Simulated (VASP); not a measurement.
# Te2W in VASP: single point with HSE06

Aim: the single point of Te2W with HSE06.

Everything below comes from runs of VASP 6.6.1. Logs are shortened: lines on timing, memory, paths and dates and some standing lists are left out, and cuts for length are marked.

## 1. The cell of the first run

The cell holds a slab with vacuum, 3 atoms: a = 3.403 Å, b = 3.403 Å, c = 21.840 Å, α = 90.00°, β = 90.00°, γ = 120.00°.

## 2. Single point, HSE06

Contents of POSCAR:

```
Te2W
1.0
    3.4027435970      0.0000000000      0.0000000000
   -1.7013717985      2.9468623976      0.0000000000
    0.0000000000      0.0000000000     21.8400000000
Te W
2 1
Direct
    0.6666666667      0.3333333333      0.3404892874
    0.6666666667      0.3333333333      0.5092810701
    0.3333333333      0.6666666667      0.4248626070
```

Contents of INCAR.step1:

```
SYSTEM = Te2W
  PREC = Accurate
  ENCUT = 400
  EDIFF = 1E-5
  ISMEAR = 0
  SIGMA = 0.04
  LREAL = .False.
  LASPH = .True.
  NELM = 120
  ALGO = Normal
  ISIF = 2
  LWAVE = .True.
  LCHARG = .False.
  LDIPOL = .True.
  IDIPOL = 3
  DIPOL = 0.5 0.5 0.425
  NBANDS = 20
  GGA = PE
  GGA_COMPAT = .False.
  NELMDL = -8
```

Contents of INCAR.step2:

```
SYSTEM = Te2W
  PREC = Accurate
  ENCUT = 400
  EDIFF = 1E-6
  ISMEAR = 0
  SIGMA = 0.04
  LREAL = .False.
  LASPH = .True.
  NELM = 120
  ALGO = Normal
  ISIF = 2
  LWAVE = .False.
  LCHARG = .False.
  LDIPOL = .True.
  IDIPOL = 3
  DIPOL = 0.5 0.5 0.425
  GGA = PE
  LHFCALC = .True.
  HFSCREEN = 0.2079
  PRECFOCK = Normal
  NBANDS = 20
  ISTART = 1
  GGA_COMPAT = .False.
```

Contents of KPOINTS:

```
Automatic mesh
0
Gamma
  6 6 1
  0 0 0
```

Potentials or basis: VASP PAW PBE potentials, release 64 (Te, W_sv).

On the command line:

```bash
$ cat potpaw_PBE.64/Te/POTCAR potpaw_PBE.64/W_sv/POTCAR > POTCAR
$ cp INCAR.step1 INCAR
$ mpirun -np 1 vasp_std > vasp.out
$ cp INCAR.step2 INCAR
$ mpirun -np 1 vasp_std > vasp.out
```

OUTCAR:

```text
SYSTEM = Te2W
   PREC = Accurate
   ENCUT = 400
   EDIFF = 1E-6
   ISMEAR = 0
   LREAL = .False.
   LASPH = .True.
   NELM = 120
   ISIF = 2
   GGA = PE
   LHFCALC = .True.
   HFSCREEN = 0.2079
   PRECFOCK = Normal
   ISTART = 1

 ion  position               nearest neighbor table
   1  0.667  0.333  0.340-   3 2.69   3 2.69   3 2.69
   2  0.667  0.333  0.509-   3 2.69   3 2.69   3 2.69
   3  0.333  0.667  0.425-   1 2.69   1 2.69   1 2.69   2 2.69   2 2.69   2 2.69

  LATTYP: Found a hexagonal cell.
 ALAT       =     3.4027435970
 C/A-ratio  =     6.4183501864

  Lattice vectors:

 A1 = (   3.4027435970,   0.0000000000,   0.0000000000)
 A2 = (  -1.7013717985,   2.9468623976,   0.0000000000)
 A3 = (   0.0000000000,   0.0000000000,  21.8400000000)

Analysis of symmetry for initial positions (statically):
=====================================================================
 Subroutine PRICEL returns:
 Original cell was already a primitive cell.

 Routine SETGRP: Setting up the symmetry group for a
 hexagonal supercell.

 Subroutine GETGRP returns: Found  6 space group operations
 (whereof  6 operations were pure point group operations)
 out of a pool of 24 trial point group operations.

The static configuration has the point symmetry C_3v.

Analysis of symmetry for dynamics (positions and initial velocities):
=====================================================================
 Subroutine PRICEL returns:
 Original cell was already a primitive cell.

 Routine SETGRP: Setting up the symmetry group for a
 hexagonal supercell.

 Subroutine GETGRP returns: Found  6 space group operations
 (whereof  6 operations were pure point group operations)
 out of a pool of 24 trial point group operations.

The dynamic configuration has the point symmetry C_3v.

 Subroutine INISYM returns: Found  6 space group operations
 (whereof  6 operations are pure point group operations),
 and found     1 'primitive' translations

----------------------------------------------------------------------------------------

                                     Primitive cell

  volume of cell :     218.9988

  direct lattice vectors                    reciprocal lattice vectors
[... 78 lines left out ...]
   ISYM   =      3    0-nonsym 1-usesym 2-fastsym
   POTIM  = 0.5000    time-step for ionic-motion
   TEBEG  =    0.0;   TEEND  =   0.0 temperature during run
   PSTRESS=    0.0 pullay stress
   NELECT =      26.0000    total number of electrons
   NUPDOWN=      -1.0000    fix difference up-down
   EMIN   =  10.00;   EMAX   =-10.00  energy-range for DOS
   EFERMI =   0.00;   METHOD = LEGACY
   ISMEAR =     0;   SIGMA  =   0.04  broadening in eV -4-tet -1-fermi 0-gaus
   EFERMI_NEDOS =   21; number of points for ismear=-14 and -15
   IALGO  =     38    algorithm
   IMIX   =      1    mixing-type and parameters
     AMIX     =   0.40;   BMIX     =  1.00
     AMIX_MAG =   1.60;   BMIX_MAG =  1.00
  volume/ion in A,a.u.               =      73.00       492.63
  Fermi-wavevector in a.u.,A,eV,Ry     =   0.804610  1.520492  8.808372  0.647397
  Thomas-Fermi vector in A             =   1.912699
   LORBIT       =      0    0 simple, 1 ext, 2 COOP (PROOUT), +10 PAW based schemes
   GGA     = PE    functional components
   LHFCALC =     T    Hartree Fock is set to
   PRECFOCK=normal    Normal, Fast or Accurate (Low or Medium for compatibility)
   ENCUT4O =  -1.0   cutoff for four orbital integrals eV
   NKREDX  =     1    reduce k-point grid by
   NKREDY  =     1    reduce k-point grid by
   NKREDZ  =     1    reduce k-point grid by
   AEXX    =    0.2500 exact exchange contribution
   HFSCREEN=    0.2079 screening length (either q_TF or 0.3 A-1)
   HFSCREENC=   0.2079 screening length for correlation (either q_TF or 0.3 A-1)
   ENCUTFOCK=  -1.0 apply spherical cutoff to Coloumb kernel
   IVDW    =     0    specifies the selected vdW correction
   LEPSILON=     F    determine dielectric tensor
   LRPA    =     F    only Hartree local field effects (RPA)
 non-spin polarized calculation
 Gauss-broadening in eV      SIGMA  =   0.04
  energy-cutoff  :      400.00
  volume of cell :      219.00
 maximum number of plane-waves:      4007
 NGX is ok and might be reduce to    24
  NGX = 18; NGY = 18; NGZ =112

 number of electron      26.0000006 magnetization

 dipolmoment           0.000000      0.000000     -0.000023 electrons x Angstroem

 Free energy of the ion-electron system (eV)
  ---------------------------------------------------
  ext. energy  EPLUGINS =         0.00000000
  ---------------------------------------------------
  free energy    TOTEN  =       -23.24866789 eV

  energy without entropy =      -23.24866789  energy(sigma->0) =      -23.24866789

 E-fermi :  -0.2028     XC(G=0):  -3.4588

 val. band max:       -0.6220744356   @ k =   0.3333   0.3333   0.0000
 cond. band min:       1.0754985171   @ k =   0.1667   0.1667   0.0000
 fundamental gap:      1.6975729526
 Fermi energy:        -0.2028381949

 k-point     1 :       0.0000    0.0000    0.0000
  band No.  band energies     occupation
      1     -78.4341      2.00000
      2     -41.2955      2.00000
      3     -41.0992      2.00000
      4     -41.0992      2.00000
      5     -15.5016      2.00000
      6     -14.2100      2.00000
[... 150 lines left out ...]
     19       5.3112      0.00000
     20       7.0840      0.00000

------------------------ aborting loop because EDIFF is reached ----------------------------------------

 vacuum level on the upper side and lower side of the slab       (xc-potential included)        -0.245        -0.243

  FORCE on cell =-STRESS in cart. coord.  units (eV):
  Direction    XX          YY          ZZ          XY          YZ          ZX
  --------------------------------------------------------------------------------------
  -------------------------------------------------------------------------------------
  Total        2.6161768      2.6161768     -0.2838234      0.0000000      0.0000000      0.0000000
  in kB       19.1397368     19.1397368     -2.0764287      0.0000000      0.0000000      0.0000000
  external PRESSURE =      12.0676816 kB  Pullay stress =       0.0000000 kB

 VOLUME and BASIS-vectors are now :
 -----------------------------------------------------------------------------
  energy-cutoff  :      400.00
  volume of cell :      219.00
      direct lattice vectors                 reciprocal lattice vectors
     3.402743597  0.000000000  0.000000000     0.293880503  0.169671988  0.000000000
    -1.701371799  2.946862398  0.000000000     0.000000000  0.339343975  0.000000000
     0.000000000  0.000000000 21.840000000     0.000000000  0.000000000  0.045787546

 POSITION                                       TOTAL-FORCE (eV/Angst)
 -----------------------------------------------------------------------------------
      1.70137      0.98229      7.43629         0.000000      0.000000      0.072860
      1.70137      0.98229     11.12270         0.000000     -0.000000     -0.086011
     -0.00000      1.96457      9.27900        -0.000000     -0.000000      0.013151
 -----------------------------------------------------------------------------------
    total drift:                                0.000000      0.000000      0.000363

  FREE ENERGIE OF THE ION-ELECTRON SYSTEM (eV)
  ---------------------------------------------------
  free  energy   TOTEN  =       -23.2486678889 eV

  energy  without entropy=      -23.2486678889  energy(sigma->0) =      -23.24866789

 vacuum level on the upper side and lower side of the slab         4.027         4.029
```

OUTCAR.step1:

```text
SYSTEM = Te2W
   PREC = Accurate
   ENCUT = 400
   EDIFF = 1E-5
   ISMEAR = 0
   LREAL = .False.
   LASPH = .True.
[... 375 lines left out ...]
      1.70137      0.98229     11.12270         0.000000     -0.000000      0.538465
     -0.00000      1.96457      9.27900        -0.000000     -0.000000      0.012939
 -----------------------------------------------------------------------------------
    total drift:                                0.000000      0.000000      0.000344

  FREE ENERGIE OF THE ION-ELECTRON SYSTEM (eV)
  ---------------------------------------------------
  free  energy   TOTEN  =       -19.2634479090 eV

  energy  without entropy=      -19.2634479090  energy(sigma->0) =      -19.26344791

 vacuum level on the upper side and lower side of the slab         4.280         4.281
```

OSZICAR.step1:

```text
N       E                     dE             d eps       ncg     rms          rms(c)
DAV:   1     0.141368706410E+03    0.14137E+03   -0.11877E+04   336   0.839E+02
DAV:   2    -0.918095683809E+01   -0.15055E+03   -0.14598E+03   380   0.201E+02
DAV:   3    -0.196693664431E+02   -0.10488E+02   -0.10410E+02   376   0.520E+01
[... 14 lines left out ...]
DAV:  18    -0.192633207807E+02   -0.11230E-03   -0.17619E-05   288   0.158E-02    0.133E-02
DAV:  19    -0.192633649486E+02   -0.44168E-04   -0.21455E-06   240   0.950E-03    0.368E-03
DAV:  20    -0.192634254236E+02   -0.60475E-04   -0.22253E-06   260   0.558E-03    0.555E-03
DAV:  21    -0.192634379938E+02   -0.12570E-04   -0.42748E-07   252   0.351E-03    0.264E-03
DAV:  22    -0.192634479090E+02   -0.99152E-05   -0.34879E-07   232   0.209E-03
   1 F= -.19263448E+02 E0= -.19263448E+02  d E =-.602306E-12
```

Run time: 17 min. Hardware: 1 thread of AMD EPYC 7R43 (Zen 3), shared host; peak memory 0.36 GiB.

What came out:

```yaml
Free_energy: -23.2487 eV
Largest_force: 0.086 eV/Å
Band_gap_on_the_k_mesh: 1.70 eV (least direct gap 2.04 eV)
```

Forces on the atoms (eV/Å):
```
Te   0.000  0.000  0.073
Te   0.000  0.000 -0.086
W    0.000  0.000  0.013
```

Levels at points of the mesh, in eV from the valence-band top:
| k point | band 9 | band 10 | band 11 | band 12 | band 13 | band 14 | band 15 | band 16 | band 17 | band 18 |
| --- | --- | --- | --- | --- | --- | --- | --- | --- | --- | --- |
| (0.00, 0.00, 0.00) | -1.91 | -1.91 | -1.01 | -0.75 | -0.75 | 4.22 | 4.22 | 4.24 | 4.50 | 4.53 |
| (0.50, 0.00, 0.00) | -4.27 | -2.74 | -2.44 | -1.31 | -0.27 | 2.71 | 2.77 | 4.12 | 4.13 | 4.95 |

Caveat: the PAW data sets were made with another functional, which shifts forces and pressure a little; spin-orbit coupling is left out, which moves the levels of the heavy elements.
